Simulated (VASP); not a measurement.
# BaS (F-43m) in VASP: elastic constants with PBE

Aim: the elastic constants of BaS with PBE.

Program: VASP 6.6.1. These are calculated values, not measurements. Logs are shortened: lines on timing, memory, paths and dates and some standing lists are left out, and cuts for length are marked.

### Step 1. The cell of the first run

It takes space group F-43m (No. 216, cubic). The conventional cell has a = 7.036 Å, b = 7.036 Å, c = 7.036 Å, α = 90.00°, β = 90.00°, γ = 90.00°. Ba (site symmetry -43m) has 4 S at 3.05 Å within 4.0 Å. Within 4.0 Å of S (site symmetry -43m) lie 4 Ba at 3.05 Å.

### Step 2. Elastic constants, PBE

Input file INCAR:

```
SYSTEM = BaS
ALGO = Normal
EDIFF = 1E-8
ENCUT = 600
GGA = PE
IBRION = 6
ISIF = 3
ISMEAR = 0
LASPH = .True.
LCHARG = .True.
LREAL = .False.
LWAVE = .False.
NELM = 100
NFREE = 2
NSW = 1
POTIM = 0.015
PREC = Accurate
SIGMA = 0.01
```

Input file KPOINTS:

```
k-points
0
Gamma
  8 8 8
  0 0 0
```

Input file POSCAR:

```
BaS
1.0
    0.0000000000      3.5181767076      3.5181767076
    3.5181767076      0.0000000000      3.5181767076
    3.5181767076      3.5181767076      0.0000000000
Ba S
1 1
Direct
    0.0000000000      0.0000000000      0.0000000000
    0.2500000000      0.2500000000      0.2500000000
```

Potentials or basis: VASP PAW PBE potentials, release 64 (Ba_sv, S).

Started as:

```console
> cat potpaw_PBE.64/Ba_sv/POTCAR potpaw_PBE.64/S/POTCAR > POTCAR
> mpirun -np 1 vasp_std > vasp.out
```

OUTCAR:

```text
SYSTEM = BaS
   EDIFF = 1E-8
   ENCUT = 600
   GGA = PE
   IBRION = 6
   ISIF = 3
   ISMEAR = 0
   LASPH = .True.
   LREAL = .False.
   NELM = 100
   NFREE = 2
   NSW = 1
   POTIM = 0.015
   PREC = Accurate

 ion  position               nearest neighbor table
   1  0.000  0.000  0.000-   2 3.05   2 3.05   2 3.05   2 3.05
   2  0.250  0.250  0.250-   1 3.05   1 3.05   1 3.05   1 3.05

  LATTYP: Found a face centered cubic cell.
 ALAT       =     7.0363534152

  Lattice vectors:

 A1 = (   0.0000000000,   3.5181767076,   3.5181767076)
 A2 = (   3.5181767076,   0.0000000000,   3.5181767076)
 A3 = (   3.5181767076,   3.5181767076,   0.0000000000)

Analysis of symmetry for initial positions (statically):
=====================================================================
 Subroutine PRICEL returns:
 Original cell was already a primitive cell.

 Routine SETGRP: Setting up the symmetry group for a
 face centered cubic supercell.

 Subroutine GETGRP returns: Found 24 space group operations
 (whereof 24 operations were pure point group operations)
 out of a pool of 48 trial point group operations.

The static configuration has the point symmetry T_d .

Analysis of symmetry for dynamics (positions and initial velocities):
=====================================================================
 Subroutine PRICEL returns:
 Original cell was already a primitive cell.

 Routine SETGRP: Setting up the symmetry group for a
 face centered cubic supercell.

 Subroutine GETGRP returns: Found 24 space group operations
 (whereof 24 operations were pure point group operations)
 out of a pool of 48 trial point group operations.

The dynamic configuration has the point symmetry T_d .

 Subroutine INISYM returns: Found 24 space group operations
 (whereof 24 operations are pure point group operations),
[... 695 lines left out ...]

 number of electron      16.0000000 magnetization

 Free energy of the ion-electron system (eV)
  ---------------------------------------------------
  ext. energy  EPLUGINS =         0.00000000
  ---------------------------------------------------
  free energy    TOTEN  =        -9.73362027 eV

  energy without entropy =       -9.73362027  energy(sigma->0) =       -9.73362027

 E-fermi :  -0.0507     XC(G=0):  -7.1813

 val. band max:       -0.1712574115   @ k =   0.5000   0.2500  -0.2500
 cond. band min:       2.5935903897   @ k =   0.0000   0.0000   0.0000
 fundamental gap:      2.7648478012
 Fermi energy:        -0.0507241683

 k-point     1 :       0.0000    0.0000    0.0000
  band No.  band energies     occupation
      1     -26.2612      2.00000
      2     -11.4435      2.00000
      3     -11.4432      2.00000
      4     -11.4428      2.00000
      5     -10.0814      2.00000
      6      -0.8540      2.00000
      7      -0.8500      2.00000
      8      -0.8455      2.00000
      9       2.5936      0.00000
     10       4.8759      0.00000
     11       4.8760      0.00000
     12       6.8007      0.00000
[... 374 lines left out ...]
  FREE ENERGIE OF THE ION-ELECTRON SYSTEM (eV)
  ---------------------------------------------------
  free  energy   TOTEN  =        -9.7336202748 eV

  energy  without entropy=       -9.7336202748  energy(sigma->0) =       -9.73362027

 INTERNAL STRAIN TENSORS FROM STRAINED CELLS
 ============================================

 INTERNAL STRAIN TENSOR FOR ION    1 for displacements in x,y,z  (eV/Angst):
          X           Y           Z          XY          YZ          ZX
  --------------------------------------------------------------------------------
  x    -0.00000    -0.00000    -0.00000     0.00000     4.94450    -0.00000
  y    -0.00000     0.00000    -0.00000    -0.00000    -0.00000     4.94451
  z    -0.00000    -0.00000     0.00000     4.94430    -0.00000    -0.00000

 INTERNAL STRAIN TENSORS FROM DISPLACED ATOMS
 ============================================

 INTERNAL STRAIN TENSOR FOR ION    1 for displacements in x,y,z  (eV/Angst):
          X           Y           Z          XY          YZ          ZX
  --------------------------------------------------------------------------------
  x     0.00000     0.00000     0.00000     0.00000     4.94482     0.00000
  y     0.00000     0.00000     0.00000     0.00000     0.00000     4.94482
  z     0.00000     0.00000     0.00000     4.94482     0.00000     0.00000

 INTERNAL STRAIN TENSOR FOR ION    2 for displacements in x,y,z  (eV/Angst):
          X           Y           Z          XY          YZ          ZX
  --------------------------------------------------------------------------------
  x     0.00000     0.00000     0.00000     0.00000    -4.94911     0.00000
  y    -0.00000     0.00000    -0.00000     0.00000     0.00000    -4.94911
  z     0.00000     0.00000     0.00000    -4.94911     0.00000     0.00000

 Eigenvectors and eigenvalues of the dynamical matrix
 ----------------------------------------------------

   1 f  =    5.700018 THz    35.814267 2PiTHz  190.132124 cm-1    23.573368 meV
             X         Y         Z           dx          dy          dz
      0.000000  0.000000  0.000000     0.000000    0.000000   -0.435058
      1.759088  1.759088  1.759088     0.000000   -0.000000    0.900403
[... 21 lines left out ...]
   6 f/i=    0.000176 THz     0.001103 2PiTHz    0.005856 cm-1     0.000726 meV
             X         Y         Z           dx          dy          dz
      0.000000  0.000000  0.000000    -0.388223   -0.776558    0.238673
      1.759088  1.759088  1.759088    -0.187582   -0.375219    0.115323

--------------------------------------------------------------------------------------------------------

 ELASTIC MODULI CONTR FROM IONIC RELAXATION (kBar)
 Direction    XX          YY          ZZ          XY          YZ          ZX
 --------------------------------------------------------------------------------
 XX          -0.0000     -0.0000     -0.0000      0.0000      0.0000     -0.0000
 YY          -0.0000     -0.0000     -0.0000      0.0000      0.0000      0.0000
 ZZ          -0.0000     -0.0000     -0.0000      0.0000      0.0000     -0.0000
 XY           0.0000      0.0000      0.0000   -130.2780     -0.0000      0.0000
 YZ           0.0000      0.0000      0.0000     -0.0000   -130.2780      0.0000
 ZX          -0.0000      0.0000     -0.0000      0.0000      0.0000   -130.2780
 --------------------------------------------------------------------------------

 TOTAL ELASTIC MODULI (kBar)
 Direction    XX          YY          ZZ          XY          YZ          ZX
 --------------------------------------------------------------------------------
 XX         308.9608    277.4939    277.4939      0.0000      0.0000      0.0000
 YY         277.4939    308.9608    277.4939      0.0000     -0.0000      0.0000
 ZZ         277.4939    277.4939    308.9608      0.0000     -0.0000     -0.0000
 XY           0.0000      0.0000      0.0000     72.9374     -0.0000      0.0000
 YZ           0.0000     -0.0000     -0.0000     -0.0000     72.9374      0.0000
 ZX           0.0000      0.0000     -0.0000      0.0000      0.0000     72.9374
 --------------------------------------------------------------------------------
```

OSZICAR:

```text
N       E                     dE             d eps       ncg     rms          rms(c)
DAV:   1     0.105260008407E+03    0.10526E+03   -0.71939E+03   696   0.125E+03
DAV:   2    -0.261031155543E+01   -0.10787E+03   -0.10082E+03   940   0.197E+02
DAV:   3    -0.104790778883E+02   -0.78688E+01   -0.78045E+01   892   0.618E+01
[... 226 lines left out ...]
DAV:   6    -0.973361962653E+01   -0.15238E-06   -0.59738E-06  2936   0.173E-02    0.296E-03
DAV:   7    -0.973362011951E+01   -0.49298E-06   -0.15166E-06  2720   0.740E-03    0.312E-03
DAV:   8    -0.973362025921E+01   -0.13969E-06   -0.39921E-07  2768   0.392E-03    0.766E-04
DAV:   9    -0.973362027114E+01   -0.11931E-07   -0.39225E-08  2956   0.128E-03    0.510E-04
DAV:  10    -0.973362027477E+01   -0.36327E-08   -0.35738E-09  2012   0.444E-04
  17 F= -.97336203E+01 E0= -.97336203E+01  d E =-.524767E-67
```

stdout:

```text
POSCAR found type information on POSCAR BaS
 POSCAR found :  2 types and       2 ions
 scaLAPACK will be used
 LDA part: xc-table for (Slater+PW92), standard interpolation
 POSCAR, INCAR and KPOINTS ok, starting setup
 FFT: planning ... GRIDC
 FFT: planning ... GRID_SOFT
 FFT: planning ... GRID
 WAVECAR not read
 entering main loop
 Found     2 degrees of freedom:
 Adding 6 more for cell shape distortion
 Finite differences POTIM= 0.01500 DOF=   8
 bond charge predicted
 Finite differences progress:
 bond charge predicted
 Finite differences progress:
 bond charge predicted
 Finite differences progress:
 bond charge predicted
 Finite differences progress:
 bond charge predicted
 Finite differences progress:
 bond charge predicted
 Finite differences progress:
 bond charge predicted
 Finite differences progress:
 bond charge predicted
 Finite differences progress:
 bond charge predicted
 Finite differences progress:
 bond charge predicted
 Finite differences progress:
 bond charge predicted
 Finite differences progress:
 bond charge predicted
 Finite differences progress:
 bond charge predicted
 Finite differences progress:
 bond charge predicted
 Finite differences progress:
 bond charge predicted
 Finite differences progress:
 bond charge predicted
 Finite differences progress:
```

Wall time 12 min (1 thread of Intel Xeon 6975P-C (Granite Rapids), shared host); peak memory 0.48 GiB.

Results:

| Item | Value |
| --- | --- |
| Elastic constants C11, C12, C44 | 31, 28, 7 GPa |
| Voigt bulk modulus | 29 GPa |
| Highest phonon frequency at Γ, LO-TO splitting left out | 190 cm⁻¹ |

Phonon frequencies in cm⁻¹ (negative: imaginary):
```
              q point        frequencies
(0.000, 0.000, 0.000)  0 0 0 190 190 190
```

Elastic tensor in Voigt notation (GPa, in the Cartesian axes of the cell as first typed):
```
31 28 28  0  0  0
28 31 28  0  0  0
28 28 31  0  0  0
 0  0  0  7  0  0
 0  0  0  0  7  0
 0  0  0  0  0  7
```

Clamped-ion elastic tensor (GPa):
```
31 28 28  0  0  0
28 31 28  0  0  0
28 28 31  0  0  0
 0  0  0 20  0  0
 0  0  0  0 20  0
 0  0  0  0  0 20
```

Note on the elastic constants: the cell is under a pressure of 0.42 GPa, the mean of the first three numbers on the first "in kB" line of OUTCAR. With IBRION = 6, VASP's tables follow a convention in which the nine constants of the upper-left block (C11, C12, …, C33) lack the cell's pressure, while stability, moduli and sound speeds follow from the slopes of stress against strain, which include it. So 0.42 GPa was added to those nine, and the others, such as C44, are unchanged. The table in the OUTCAR excerpt is as VASP printed it.

Caveat: spin-orbit coupling is left out, which moves the levels of the heavy elements.
